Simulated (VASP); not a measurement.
# Pd (Im-3m) in VASP: notebook

Pd is run at these levels: r2SCAN; tasks: relaxation of cell and atoms, single point.

Everything below comes from runs of VASP 6.6.1. Logs are shortened: lines on timing, memory, paths and dates and some standing lists are left out, and cuts for length are marked.

## (1) The cell of the first run

The structure is cubic, space group Im-3m (No. 229). Conventional cell: a = 3.090 Å, b = 3.090 Å, c = 3.090 Å, α = 90.00°, β = 90.00°, γ = 90.00°. Pd (site symmetry m-3m) has 14 Pd at 2.68 to 3.09 Å within 3.5 Å.

This isn't the form of Pd at room conditions, which is fcc.

## (2) Relaxation of cell and atoms, r2SCAN, target pressure 20 GPa, at which the enthalpy is minimised

File POSCAR:

```
Pd
1.0
    1.5450000000      1.5450000000      1.5450000000
   -1.5450000000      1.5450000000      1.5450000000
   -1.5450000000     -1.5450000000      1.5450000000
Pd
1
Direct
    0.0000000000      0.0000000000      0.0000000000
```

File INCAR.step1:

```
SYSTEM = Pd
PREC = Accurate ; ENCUT = 550
ISMEAR = -1 ; SIGMA = 0.1
LREAL = .False. ; LASPH = .True.
NELM = 120 ; GGA = PE
ALGO = Normal ; EDIFF = 1E-5
LWAVE = .True. ; LCHARG = .False.
GGA_COMPAT = .False. ; IBRION = 2
ISIF = 3 ; EDIFFG = -0.005
NELMIN = 4 ; NSW = 100
```

File INCAR.step2:

```
SYSTEM = Pd
PREC = Accurate ; ENCUT = 550
EDIFF = 1E-7 ; ISMEAR = -1
SIGMA = 0.1 ; LREAL = .False.
LASPH = .True. ; NELM = 120
ALGO = Normal ; ISIF = 3
LWAVE = .False. ; LCHARG = .False.
METAGGA = R2SCAN ; LMIXTAU = .True.
IBRION = 2 ; NSW = 80
EDIFFG = -0.02 ; PSTRESS = 200.0
ISTART = 1 ; GGA_COMPAT = .False.
NELMIN = 4
```

File KPOINTS:

```
Automatic mesh
0
Gamma
  12 12 12
  0 0 0
```

Potentials or basis: VASP PAW PBE potentials, release 64 (Pd).

The run is started by

```sh
$ cat potpaw_PBE.64/Pd/POTCAR > POTCAR
$ cp INCAR.step1 INCAR
$ mpirun -np 1 vasp_std > vasp.out
$ cp INCAR.step2 INCAR
$ mpirun -np 1 vasp_std > vasp.out
```

OUTCAR:

```text
SYSTEM = Pd
   PREC = Accurate
   ENCUT = 550
   EDIFF = 1E-7
   ISMEAR = -1
   LREAL = .False.
   LASPH = .True.
   NELM = 120
   ISIF = 3
   METAGGA = R2SCAN
   IBRION = 2
   NSW = 80
   EDIFFG = -0.02
   PSTRESS = 200.0
   ISTART = 1
   NELMIN = 4

 ion  position               nearest neighbor table
   1  0.000  0.000  0.000-

  LATTYP: Found a body centered cubic cell.
 ALAT       =     3.0900000000

  Lattice vectors:

 A1 = (   1.5450000000,  -1.5450000000,  -1.5450000000)
 A2 = (   1.5450000000,   1.5450000000,   1.5450000000)
 A3 = (  -1.5450000000,  -1.5450000000,   1.5450000000)

Analysis of symmetry for initial positions (statically):
=====================================================================
 Subroutine PRICEL returns:
 Original cell was already a primitive cell.

 Routine SETGRP: Setting up the symmetry group for a
 body centered cubic supercell.

 Subroutine GETGRP returns: Found 48 space group operations
 (whereof 48 operations were pure point group operations)
 out of a pool of 48 trial point group operations.

The static configuration has the point symmetry O_h .

Analysis of symmetry for dynamics (positions and initial velocities):
=====================================================================
 Subroutine PRICEL returns:
 Original cell was already a primitive cell.

 Routine SETGRP: Setting up the symmetry group for a
 body centered cubic supercell.

 Subroutine GETGRP returns: Found 48 space group operations
 (whereof 48 operations were pure point group operations)
 out of a pool of 48 trial point group operations.

The dynamic configuration has the point symmetry O_h .

 Subroutine INISYM returns: Found 48 space group operations
 (whereof 48 operations are pure point group operations),
 and found     1 'primitive' translations

----------------------------------------------------------------------------------------

                                     Primitive cell

  volume of cell :      14.7518

  direct lattice vectors                    reciprocal lattice vectors
     1.545000000  1.545000000  1.545000000     0.323624595  0.000000000  0.323624595
    -1.545000000  1.545000000  1.545000000    -0.323624595  0.323624595  0.000000000
    -1.545000000 -1.545000000  1.545000000     0.000000000 -0.323624595  0.323624595

  length of vectors
     2.676018498  2.676018498  2.676018498     0.457674292  0.457674292  0.457674292

  position of ions in fractional coordinates (direct lattice)
     0.000000000  0.000000000  0.000000000

  ion indices of the primitive-cell ions
[... 57 lines left out ...]
   number of dos      NEDOS =    301   number of ions     NIONS =      1
   total plane-waves  NPLWV =   8000
   dimension x,y,z NGX =    20 NGY =   20 NGZ =   20
   dimension x,y,z NGXF=    40 NGYF=   40 NGZF=   40
   ions per type =               1
   NGX,Y,Z   is equivalent  to a cutoff of  12.42, 12.42, 12.42 a.u.
   NGXF,Y,Z  is equivalent  to a cutoff of  24.85, 24.85, 24.85 a.u.
 SYSTEM =  Pd
   PREC   = accura    normal or accurate (medium, high low for compatibility)
   ISTART =      1    job   : 0-new  1-cont  2-samecut
   ICHARG =      0    charge: 1-file 2-atom 10-const
   ISPIN  =      1    spin polarized calculation?
   LNONCOLLINEAR =      F non collinear calculations
   LSORBIT =      F    spin-orbit coupling
   LASPH  =      T    aspherical Exc in radial PAW
   ENCUT  =  550.0 eV  40.42 Ry    6.36 a.u.   5.12  5.12  5.12*2*pi/ulx,y,z
   NELM   =    120;   NELMIN=  4; NELMDL=  0     # of ELM steps
   EDIFF  = 0.1E-06   stopping-criterion for ELM
   LREAL  =      F    real-space projection
   EDIFFG = -.2E-01   stopping-criterion for IOM
   NSW    =     80    number of steps for IOM
   IBRION =      2    ionic relax: 0-MD 1-quasi-New 2-CG
   NFREE  =      1    steps in history (QN), initial steepest desc. (CG)
   ISIF   =      3    stress and relaxation
   ISYM   =      2    0-nonsym 1-usesym 2-fastsym
   POTIM  = 0.5000    time-step for ionic-motion
   TEBEG  =    0.0;   TEEND  =   0.0 temperature during run
   PSTRESS=  200.0 pullay stress
   NELECT =      10.0000    total number of electrons
   NUPDOWN=      -1.0000    fix difference up-down
   EMIN   =  10.00;   EMAX   =-10.00  energy-range for DOS
   EFERMI =   0.00;   METHOD = LEGACY
   ISMEAR =    -1;   SIGMA  =   0.10  broadening in eV -4-tet -1-fermi 0-gaus
   EFERMI_NEDOS =   21; number of points for ismear=-14 and -15
   IALGO  =     38    algorithm
   IMIX   =      4    mixing-type and parameters
     AMIX     =   0.40;   BMIX     =  1.00
     AMIX_MAG =   1.60;   BMIX_MAG =  1.00
  volume/ion in A,a.u.               =      14.75        99.55
  Fermi-wavevector in a.u.,A,eV,Ry     =   1.438113  2.717640 28.139148  2.068169
  Thomas-Fermi vector in A             =   2.557116
   LORBIT       =      0    0 simple, 1 ext, 2 COOP (PROOUT), +10 PAW based schemes
   METAGGA = R2SCAN    functional components
   LHFCALC =     F    Hartree Fock is set to
   AEXX    =    0.0000 exact exchange contribution
   IVDW    =     0    specifies the selected vdW correction
   LEPSILON=     F    determine dielectric tensor
   LRPA    =     F    only Hartree local field effects (RPA)
 conjugate gradient relaxation of ions
 non-spin polarized calculation
  energy-cutoff  :      550.00
  volume of cell :       14.75
 maximum number of plane-waves:       456
   NGX = 11   NGY = 11   NGZ = 11

--------------------------------------- Ionic step        1  -------------------------------------------

 number of electron      10.0000000 magnetization

 Free energy of the ion-electron system (eV)
  ---------------------------------------------------
  ext. energy  EPLUGINS =         0.00000000
  ---------------------------------------------------
  free energy    TOTEN  =       -22.92230485 eV

  energy without entropy =      -22.88405268  energy(sigma->0) =      -22.90317877

 E-fermi :   9.6099     XC(G=0): -14.1168

 val. band max:        9.5935511628   @ k =   0.4167   0.4167   0.4167
 cond. band min:       9.6896920209   @ k =   0.4167   0.2500   0.2500
 fundamental gap:      0.0961408581
 Fermi energy:         9.6099223347

 k-point     1 :       0.0000    0.0000    0.0000
  band No.  band energies     occupation
      1       2.4380      2.00000
      2       6.5598      2.00000
      3       6.5598      2.00000
      4       6.5598      2.00000
      5       8.5658      1.99994
      6       8.5658      1.99994
      7      29.9774      0.00000
      8      29.9774      0.00000
      9      29.9774      0.00000
[... 386 lines left out ...]
--------------------------------------- Ionic step        4  -------------------------------------------

 number of electron       9.9999999 magnetization

 Free energy of the ion-electron system (eV)
  ---------------------------------------------------
  ext. energy  EPLUGINS =         0.00000000
  ---------------------------------------------------
  free energy    TOTEN  =       -22.85678775 eV

  energy without entropy =      -22.82250219  energy(sigma->0) =      -22.83964497

 E-fermi :  10.7051     XC(G=0): -14.5921

 val. band max:       10.6983904177   @ k =   0.4167   0.4167   0.4167
 cond. band min:      10.7992374908   @ k =   0.3333   0.1667   0.0833
 fundamental gap:      0.1008470731
 Fermi energy:        10.7051350022

 k-point     1 :       0.0000    0.0000    0.0000
  band No.  band energies     occupation
      1       3.0171      2.00000
      2       7.3436      2.00000
      3       7.3436      2.00000
      4       7.3436      2.00000
      5       9.5534      1.99998
      6       9.5534      1.99998
      7      31.2102      0.00000
      8      31.2102      0.00000
      9      31.2102      0.00000
[... 308 lines left out ...]
  energy  without entropy=      -22.8225021851  energy(sigma->0) =      -22.83964497

  enthalpy is  TOTEN    =       -21.1282114304 eV   P V=        1.7285763228

 reached required accuracy - stopping structural energy minimisation
```

OUTCAR.step1:

```text
SYSTEM = Pd
   PREC = Accurate
   ENCUT = 550
   ISMEAR = -1
   LREAL = .False.
   LASPH = .True.
   NELM = 120
   GGA = PE
[... 678 lines left out ...]
  -------------------------------------------------------------------------------------
  Total        0.0010070      0.0010070      0.0010070      0.0000000     -0.0000000      0.0000000
  in kB        0.1045178      0.1045178      0.1045178      0.0000000     -0.0000000      0.0000000
  external PRESSURE =       0.1045178 kB  Pullay stress =       0.0000000 kB
[... 16 lines left out ...]
  FREE ENERGIE OF THE ION-ELECTRON SYSTEM (eV)
  ---------------------------------------------------
  free  energy   TOTEN  =        -5.1965784236 eV

  energy  without entropy=       -5.1532465648  energy(sigma->0) =       -5.17491249

 reached required accuracy - stopping structural energy minimisation
```

Wall time 2.9 min (1 thread of Intel Xeon 8481C, shared host); peak memory 0.15 GiB.

What came out:

* Free energy: -22.8568 eV
* Relaxed volume: 13.85 Å³/atom
* Relaxed cell: a = 2.620 Å, b = 2.620 Å, c = 2.620 Å, α = 70.53°, β = 109.47°, γ = 70.53°
* Space group after relaxing (to 0.1 Å): Im-3m (No. 229)
* Energy change on relaxing (the run minimises the enthalpy): +65.5 meV/atom
* Ionic steps: 4
* Pressure after relaxing: 19.8 GPa
* Band gap on the k mesh: zero (bands 5 and 6 overlap by 2.01 eV)

Step by step:
```csv
step,energy change (eV),largest force (eV/Å),pressure (GPa),volume (Å³)
1,0.0000,0.0000,4.47,14.75
2,0.6301,0.0000,81.94,11.90
3,0.0611,0.0000,19.06,13.88
4,0.0655,0.0000,19.79,13.85
```

Final structure:
```
CELL_PARAMETERS angstrom
1.51276 1.51276 1.51276
-1.51276 1.51276 1.51276
-1.51276 -1.51276 1.51276
ATOMIC_POSITIONS crystal
Pd 0.00000 0.00000 0.00000
```

Levels at points of the mesh, in eV from the Fermi level:
```tsv
k point	band 2	band 3	band 4	band 5	band 6	band 7	band 8	band 9
(0.00, 0.00, 0.00)	-3.36	-3.36	-3.36	-1.15	-1.15	20.51	20.51	20.51
(0.50, 0.00, 0.00)	-4.74	-1.20	-0.87	0.73	1.57	8.98	16.11	19.51
(0.50, 0.50, 0.50)	-6.02	0.28	0.28	0.28	10.10	10.10	10.10	19.27
```

Caveat: the cell is relaxed towards a set pressure, so the run minimises the enthalpy, not the energy; the PAW data sets were made with another functional, which shifts forces and pressure a little.

## (3) Single point, r2SCAN

This run uses another cell than the first one, of 15.06 Å³/atom.

File POSCAR:

```
Pd
1.0
    1.5556075862      1.5556075862      1.5556075862
   -1.5556075862      1.5556075862      1.5556075862
   -1.5556075862     -1.5556075862      1.5556075862
Pd
1
Direct
    0.0000000000      0.0000000000      0.0000000000
```

File INCAR.step1:

```
  PREC = Accurate
  ENCUT = 550
  ISMEAR = -1
  SIGMA = 0.1
  LREAL = False
  LASPH = True
  NELM = 120
  NBANDS = 11
  GGA = PE
  ALGO = Normal
  EDIFF = 1E-5
  LWAVE = True
  LCHARG = False
  GGA_COMPAT = False
```

File INCAR.step2:

```
  PREC = Accurate
  ENCUT = 550
  EDIFF = 1E-6
  ISMEAR = -1
  SIGMA = 0.1
  LREAL = False
  LASPH = True
  NELM = 120
  ALGO = Normal
  ISIF = 2
  LWAVE = False
  LCHARG = False
  METAGGA = R2SCAN
  LMIXTAU = True
  NBANDS = 11
  ISTART = 1
  GGA_COMPAT = False
```

File KPOINTS:

```
regular mesh
0
Gamma
  12 12 12
```

Potentials or basis: VASP PAW PBE potentials, release 64 (Pd).

The run is started by

```sh
$ cat potpaw_PBE.64/Pd/POTCAR > POTCAR
$ cp INCAR.step1 INCAR
$ mpirun -np 1 vasp_std > vasp.out
$ cp INCAR.step2 INCAR
$ mpirun -np 1 vasp_std > vasp.out
```

It took 29 s on 1 thread of Intel Xeon 8481C, shared host; peak memory 0.15 GiB.

It converged, with:

```yaml
Free_energy: -22.9271 eV
Pressure: 0.5 GPa
Band_gap_on_the_k_mesh: zero (bands 5 and 6 overlap by 1.74 eV)
```

Levels at points of the mesh, in eV from the Fermi level:
```
           k point  band 3  band 4  band 5  band 6  band 7  band 8
(0.00, 0.00, 0.00)   -2.96   -2.96   -1.01   -1.01   20.31   20.31
(0.50, 0.00, 0.00)   -1.07   -0.78    0.61    1.72    8.20   15.90
(0.50, 0.50, 0.50)    0.23    0.23    0.23    9.74    9.74    9.74
```

Caveat: the PAW data sets were made with another functional, which shifts forces and pressure a little.

The gap in the log of VASP goes by the Fermi energy; the results here count the filled bands.